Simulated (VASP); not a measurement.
Here is a VASP 6.6.1 calculation.

INCAR

```
SYSTEM = Ga2As2C
PREC     = Accurate       ! precision mode
ENCUT    = 520            ! plane-wave cutoff, eV
EDIFF    = 1E-6           ! SCF threshold, eV
ISMEAR   = 0              ! smearing method
SIGMA    = 0.05           ! smearing width, eV
LREAL    = .False.        ! projectors in reciprocal space
LASPH    = .True.         ! aspherical terms in the spheres
NELM     = 150            ! most SCF steps
ALGO     = Normal         ! electronic algorithm
ISIF     = 2              ! what is computed and relaxed
LWAVE    = .False.        ! write WAVECAR
LCHARG   = .False.        ! write CHGCAR
ISPIN    = 2              ! spin polarisation
MAGMOM   = 0 0 0 0 2      ! initial moments
LORBIT   = 11             ! projections on sites
LDIPOL   = .True.       
IDIPOL   = 3            
DIPOL    = 0.5 0.5 0.334
GGA      = PE             ! functional
NBANDS   = 32             ! bands
```

The input KPOINTS:

```
Automatic mesh
0
Gamma
  7 7 1
  0 0 0
```

The input POSCAR:

```
Ga2As2C
1.0
    4.0629609260      0.0000000000      0.0000000000
    0.0000000000      4.0629609260      0.0000000000
    0.0000000000      0.0000000000     21.3904986572
As Ga C
2 2 1
Direct
    0.0000000000      0.5000000000      0.1869989131
    0.5000000000      0.0000000000      0.3264810857
    0.5000000000      0.5000000000      0.2541536641
    0.0000000000      0.0000000000      0.3922535324
    0.0000000000      0.0000000000      0.5105303449
```

Potentials or basis: VASP PAW PBE potentials, release 64 (As, Ga_d, C).

The run is started by

```bash
$ cat potpaw_PBE.64/As/POTCAR potpaw_PBE.64/Ga_d/POTCAR potpaw_PBE.64/C/POTCAR > POTCAR
$ mpirun -np 1 vasp_std > vasp.out
```

(1) Estimate the net moment.

(2) Estimate the band gap on the k mesh.

(3) What does it give for the site moments?

## Answers

(1) 1.96 μB per cell.

(2) zero (filled and empty bands overlap).

(3) As +0.09, +0.01; Ga +0.00, -0.00; C +0.81 μB.

The PBE single point behind this (5 atoms in its input) took 17 min of wall time on one MPI rank of Intel Xeon 8481C. The host was shared with other jobs.
